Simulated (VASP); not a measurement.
# In3GaP4 (P1) in VASP: relaxation of cell and atoms with PBE

Aim: the relaxation of cell and atoms of In3GaP4 with PBE.

Program: VASP 6.6.1. These are calculated values, not measurements. Logs are shortened: lines on timing, memory, paths and dates and some standing lists are left out, and cuts for length are marked.

**1. The cell of the first run**

The typed cell holds 8 atoms: a = 5.840 Å, b = 5.750 Å, c = 5.821 Å, α = 91.82°, β = 87.92°, γ = 90.23°.

**2. Relaxation of cell and atoms, PBE**

Contents of INCAR:

```
SYSTEM = In3GaP4
PREC     = Accurate       ! precision mode
ENCUT    = 600            ! plane-wave cutoff, eV
EDIFF    = 1E-6           ! SCF threshold, eV
ISMEAR   = 0              ! smearing method
SIGMA    = 0.1            ! smearing width, eV
LREAL    = .False.        ! projectors in reciprocal space
LASPH    = .True.         ! aspherical terms in the spheres
NELM     = 100            ! most SCF steps
ALGO     = Normal         ! electronic algorithm
ISIF     = 3              ! what is computed and relaxed
LWAVE    = .False.        ! write WAVECAR
LCHARG   = .False.        ! write CHGCAR
GGA      = PE             ! functional
IBRION   = 2              ! ionic algorithm
NSW      = 80             ! ionic steps
EDIFFG   = -0.025         ! ionic threshold
```

Contents of KPOINTS:

```
regular mesh
0
Gamma
  2 2 2
  0 0 0
```

Contents of POSCAR:

```
In3GaP4
1.0
    5.8392289058     -0.0109435907      0.1056533369
   -0.0109435907      5.7496617668     -0.0915838076
    0.1056533369     -0.0915838076      5.8192671716
In Ga P
3 1 4
Direct
    0.5431778630      0.0333979838      0.5133864504
    0.4986524661      0.4930927753      0.0114487923
    0.0184871271      0.5040270510      0.5231522539
   -0.0381138828      0.0042225112     -0.0023116486
    0.2155646450      0.7271882614      0.7396229376
    0.2320881120      0.2301829281      0.2740613559
    0.7566233629      0.7683183134      0.2072141433
    0.7735203067      0.2395701758      0.7334257151
```

Potentials or basis: VASP PAW PBE potentials, release 64 (In_d, Ga_d, P).

The run is started by

```console
> cat potpaw_PBE.64/In_d/POTCAR potpaw_PBE.64/Ga_d/POTCAR potpaw_PBE.64/P/POTCAR > POTCAR
> mpirun -np 1 vasp_std > vasp.out
```

OUTCAR:

```text
SYSTEM = In3GaP4
   PREC = Accurate
   ENCUT = 600
   EDIFF = 1E-6
   ISMEAR = 0
   LREAL = .False.
   LASPH = .True.
   NELM = 100
   ISIF = 3
   GGA = PE
   IBRION = 2
   NSW = 80
   EDIFFG = -0.025

 ion  position               nearest neighbor table
   1  0.543  0.033  0.513-   8 2.21   7 2.60   6 2.61   5 2.90   2 3.86   3 3.87   2 4.02
   2  0.499  0.493  0.011-   7 2.46   6 2.65   8 2.65   5 2.72   1 3.86   3 4.02   1 4.02
   3  0.018  0.504  0.523-   5 2.13   8 2.41   6 2.42   7 2.90   1 3.87   2 4.02
   4  0.962  0.004  0.998-   7 2.18   8 2.38   5 2.59   6 2.61
   5  0.216  0.727  0.740-   3 2.13   4 2.59   2 2.72   1 2.90
   6  0.232  0.230  0.274-   3 2.42   4 2.61   1 2.61   2 2.65
   7  0.757  0.768  0.207-   4 2.18   2 2.46   1 2.60   3 2.90
   8  0.774  0.240  0.733-   1 2.21   4 2.38   3 2.41   2 2.65

  LATTYP: Found a triclinic cell.
 ALAT       =     5.8401949115
 B/A-ratio  =     1.4005292689
 C/A-ratio  =     0.9967041856
 COS(alpha) =     0.0036142102
 COS(beta)  =     0.0362625229
 COS(gamma) =     0.7111582798

  Lattice vectors:

 A1 = (   5.8392289058,  -0.0109435907,   0.1056533369)
 A2 = (   5.8282853151,   5.7387181761,   0.0140695293)
 A3 = (   0.1056533369,  -0.0915838076,   5.8192671716)

Analysis of symmetry for initial positions (statically):
=====================================================================
 Subroutine PRICEL returns:
 Original cell was already a primitive cell.

 Routine SETGRP: Setting up the symmetry group for a
 triclinic supercell.

 Subroutine GETGRP returns: Found  1 space group operations
 (whereof  1 operations were pure point group operations)
 out of a pool of  2 trial point group operations.

The static configuration has the point symmetry C_1 .

Analysis of symmetry for dynamics (positions and initial velocities):
=====================================================================
 Subroutine PRICEL returns:
 Original cell was already a primitive cell.

 Routine SETGRP: Setting up the symmetry group for a
 triclinic supercell.

 Subroutine GETGRP returns: Found  1 space group operations
 (whereof  1 operations were pure point group operations)
 out of a pool of  2 trial point group operations.

The dynamic configuration has the point symmetry C_1 .

 Subroutine INISYM returns: Found  1 space group operations
 (whereof  1 operations are pure point group operations),
 and found     1 'primitive' translations

[... 107 lines left out ...]
   IMIX   =      4    mixing-type and parameters
     AMIX     =   0.40;   BMIX     =  1.00
     AMIX_MAG =   1.60;   BMIX_MAG =  1.00
  volume/ion in A,a.u.               =      24.41       164.71
  Fermi-wavevector in a.u.,A,eV,Ry     =   1.173945  2.218435 18.750836  1.378148
  Thomas-Fermi vector in A             =   2.310350
   LORBIT       =      0    0 simple, 1 ext, 2 COOP (PROOUT), +10 PAW based schemes
   GGA     = PE    functional components
   LHFCALC =     F    Hartree Fock is set to
   AEXX    =    0.0000 exact exchange contribution
   IVDW    =     0    specifies the selected vdW correction
   LEPSILON=     F    determine dielectric tensor
   LRPA    =     F    only Hartree local field effects (RPA)
 conjugate gradient relaxation of ions
 non-spin polarized calculation
 Gauss-broadening in eV      SIGMA  =   0.10
  energy-cutoff  :      600.00
  volume of cell :      195.26
 maximum number of plane-waves:      6544
 NGX is ok and might be reduce to    48

--------------------------------------- Ionic step        1  -------------------------------------------

 number of electron      71.9999991 magnetization

 Free energy of the ion-electron system (eV)
  ---------------------------------------------------
  ext. energy  EPLUGINS =         0.00000000
  ---------------------------------------------------
  free energy    TOTEN  =       -30.88447007 eV

  energy without entropy =      -30.88341276  energy(sigma->0) =      -30.88394141

------------------------ aborting loop because EDIFF is reached ----------------------------------------

  FORCE on cell =-STRESS in cart. coord.  units (eV):
  Direction    XX          YY          ZZ          XY          YZ          ZX
  --------------------------------------------------------------------------------------
  -------------------------------------------------------------------------------------
  Total        7.2722494      9.5666699      8.3172416      8.7104893      7.1620704      3.1532522
  in kB       59.6713605     78.4978873     68.2458892     71.4726245     58.7673034     25.8735420
  external PRESSURE =      68.8050457 kB  Pullay stress =       0.0000000 kB
[... 29 lines left out ...]
--------------------------------------- Ionic step        2  -------------------------------------------

 number of electron      72.0000013 magnetization

 E-fermi :   3.6639     XC(G=0):  -8.6762

 val. band max:        3.5586406142   @ k =   0.0000   0.0000   0.0000
 cond. band min:       3.7676026064   @ k =   0.0000   0.0000   0.0000
 fundamental gap:      0.2089619922
 Fermi energy:         3.6638847829

 k-point     1 :       0.0000    0.0000    0.0000
  band No.  band energies     occupation
      1     -11.0416      2.00000
      2     -11.0040      2.00000
      3     -10.9974      2.00000
      4     -10.9387      2.00000
      5     -10.9341      2.00000
      6     -10.6934      2.00000
[... 434 lines left out ...]
  FREE ENERGIE OF THE ION-ELECTRON SYSTEM (eV)
  ---------------------------------------------------
  free  energy   TOTEN  =       -32.9352540267 eV

  energy  without entropy=      -32.9258573236  energy(sigma->0) =      -32.93055568

[... ionic steps 4 to 15 ...]

--------------------------------------- Ionic step       16  -------------------------------------------

 number of electron      71.9999973 magnetization

------------------------ aborting loop because EDIFF is reached ----------------------------------------
[... 79 lines left out ...]
--------------------------------------- Ionic step       18  -------------------------------------------

 number of electron      71.9999971 magnetization

 Free energy of the ion-electron system (eV)
  ---------------------------------------------------
  ext. energy  EPLUGINS =         0.00000000
  ---------------------------------------------------
  free energy    TOTEN  =       -33.71430544 eV

  energy without entropy =      -33.71430169  energy(sigma->0) =      -33.71430357

 E-fermi :   4.9663     XC(G=0):  -9.1950

 val. band max:        4.6630124657   @ k =   0.0000   0.0000   0.0000
 cond. band min:       5.2536364386   @ k =   0.0000   0.0000   0.0000
 fundamental gap:      0.5906239729
 Fermi energy:         4.9662533146

 k-point     1 :       0.0000    0.0000    0.0000
  band No.  band energies     occupation
      1      -9.9278      2.00000
      2      -9.9274      2.00000
      3      -9.9269      2.00000
      4      -9.8436      2.00000
      5      -9.8435      2.00000
      6      -9.5971      2.00000
[... 392 lines left out ...]
  FREE ENERGIE OF THE ION-ELECTRON SYSTEM (eV)
  ---------------------------------------------------
  free  energy   TOTEN  =       -33.7143054442 eV

  energy  without entropy=      -33.7143016912  energy(sigma->0) =      -33.71430357

 reached required accuracy - stopping structural energy minimisation
```

OSZICAR:

```text
N       E                     dE             d eps       ncg     rms          rms(c)
DAV:   1     0.736651689859E+03    0.73665E+03   -0.35165E+04   696   0.227E+03
DAV:   2     0.820317624290E+02   -0.65462E+03   -0.64247E+03   704   0.563E+02
DAV:   3    -0.253251685775E+02   -0.10736E+03   -0.10362E+03   773   0.218E+02
DAV:   4    -0.326203120610E+02   -0.72951E+01   -0.72401E+01   864   0.544E+01
[... 172 lines left out ...]
DAV:   1    -0.337142836422E+02   -0.74258E-04   -0.76500E-02   936   0.148E+00    0.137E-01
DAV:   2    -0.337143458800E+02   -0.62238E-04   -0.30388E-03  1032   0.429E-01    0.497E-02
DAV:   3    -0.337143090594E+02    0.36821E-04   -0.24608E-04  1034   0.140E-01    0.321E-02
DAV:   4    -0.337143047691E+02    0.42904E-05   -0.27508E-05   973   0.416E-02    0.141E-02
DAV:   5    -0.337143054442E+02   -0.67512E-06   -0.40178E-06   700   0.238E-02
  18 F= -.33714305E+02 E0= -.33714304E+02  d E =-.771787E-03
```

CONTCAR:

```text
In3GaP4
   1.00000000000000
     5.8478455618505034    0.0026051489542440    0.0001895428034491
    -0.0045142664652156    5.8478869352059606   -0.0022848392474918
    -0.0032675207387755    0.0037106989446512    5.8470474482541679
  In              Ga              P
     3     1     4
Direct
     0.5005713532717309    0.9997777029415257    0.5001522972274082
     0.4994954919702964    0.4997529209048263    0.9993431646247922
     0.9993488922674721    0.5003545188697176    0.4997585232500328
     0.0007183593580519    0.9999574724715335    0.0004214274731163
     0.2389357628873148    0.7612582741285145    0.7608842999423937
     0.2391896640927743    0.2392312558678793    0.2396415892861104
     0.7605024421702798    0.7609066750812243    0.2383542829291389
     0.7612380339820793    0.2387611797347785    0.7614444151670060

  0.00000000E+00  0.00000000E+00  0.00000000E+00
  0.00000000E+00  0.00000000E+00  0.00000000E+00
  0.00000000E+00  0.00000000E+00  0.00000000E+00
  0.00000000E+00  0.00000000E+00  0.00000000E+00
  0.00000000E+00  0.00000000E+00  0.00000000E+00
  0.00000000E+00  0.00000000E+00  0.00000000E+00
  0.00000000E+00  0.00000000E+00  0.00000000E+00
  0.00000000E+00  0.00000000E+00  0.00000000E+00
```

It took 17 min on 1 thread of AMD EPYC 9755, shared host; peak memory 0.35 GiB.

Results:

```
Free energy                           : -33.7143 eV
Relaxed volume                        : 24.99 Å³/atom
Relaxed cell                          : a = 5.848 Å, b = 5.848 Å, c = 5.847 Å, α = 89.99°, β = 90.03°, γ = 90.02°
Space group after relaxing (to 0.1 Å) : P-43m (No. 215)
Energy gained by relaxing             : 353.7 meV/atom
Ionic steps                           : 18
Pressure after relaxing               : 0.0 GPa
Largest force after relaxing          : 0.014 eV/Å
Band gap on the k mesh                : 0.59 eV
```

Forces in eV/Å, atoms in the order of the input:
```
In  -0.006  0.008 -0.003
In   0.005 -0.006  0.010
In   0.005 -0.008  0.010
Ga  -0.011  0.006  0.003
P   -0.008 -0.006 -0.008
P   -0.004 -0.005 -0.006
P    0.012  0.004  0.004
P    0.007  0.007 -0.009
```

Step by step:
| step | energy change (eV) | largest force (eV/Å) | pressure (GPa) | volume (Å³) |
| --- | --- | --- | --- | --- |
| 1 | 0.0000 | 7.2263 | 6.88 | 195.26 |
| 2 | -1.5644 | 1.2665 | -3.31 | 225.39 |
| 3 | -2.0508 | 1.5602 | -1.67 | 211.29 |
| 4 | -2.5792 | 0.8774 | -1.63 | 206.42 |
| 5 | -2.7369 | 0.6460 | -0.63 | 202.10 |
| 6 | -2.7880 | 0.2792 | 0.49 | 198.34 |
| 7 | -2.7912 | 0.2838 | 0.23 | 199.07 |
| 8 | -2.8050 | 0.1615 | -0.02 | 199.79 |
| 9 | -2.8083 | 0.1477 | -0.19 | 200.35 |
| 10 | -2.8133 | 0.1584 | 0.07 | 199.59 |
| 11 | -2.8138 | 0.1827 | 0.18 | 199.26 |
| 12 | -2.8185 | 0.1436 | 0.11 | 199.51 |
| 13 | -2.8257 | 0.1029 | -0.10 | 200.22 |
| 14 | -2.8260 | 0.1284 | -0.15 | 200.40 |
| 15 | -2.8291 | 0.0668 | 0.10 | 199.62 |
| 16 | -2.8291 | 0.0664 | 0.09 | 199.64 |
| 17 | -2.8297 | 0.0318 | -0.05 | 200.07 |
| 18 | -2.8298 | 0.0138 | -0.01 | 199.95 |

Final structure:
```yaml
crystal:
  lattice:
    - [5.84785, 0.00261, 0.00019]
    - [-0.00451, 5.84789, -0.00228]
    - [-0.00327, 0.00371, 5.84705]
  atoms:
    - { symbol: In, position: [0.50057, 0.99978, 0.50015] }
    - { symbol: In, position: [0.49950, 0.49975, 0.99934] }
    - { symbol: In, position: [0.99935, 0.50035, 0.49976] }
    - { symbol: Ga, position: [0.00072, 0.99996, 0.00042] }
    - { symbol: P, position: [0.23894, 0.76126, 0.76088] }
    - { symbol: P, position: [0.23919, 0.23923, 0.23964] }
    - { symbol: P, position: [0.76050, 0.76091, 0.23835] }
    - { symbol: P, position: [0.76124, 0.23876, 0.76144] }
```

Caveat: the k points lie up to 0.54 Å⁻¹ apart in the final cell; semilocal functionals underestimate gaps, and a narrow one can read as zero; spin-orbit coupling is left out, which moves the levels of the heavy elements.
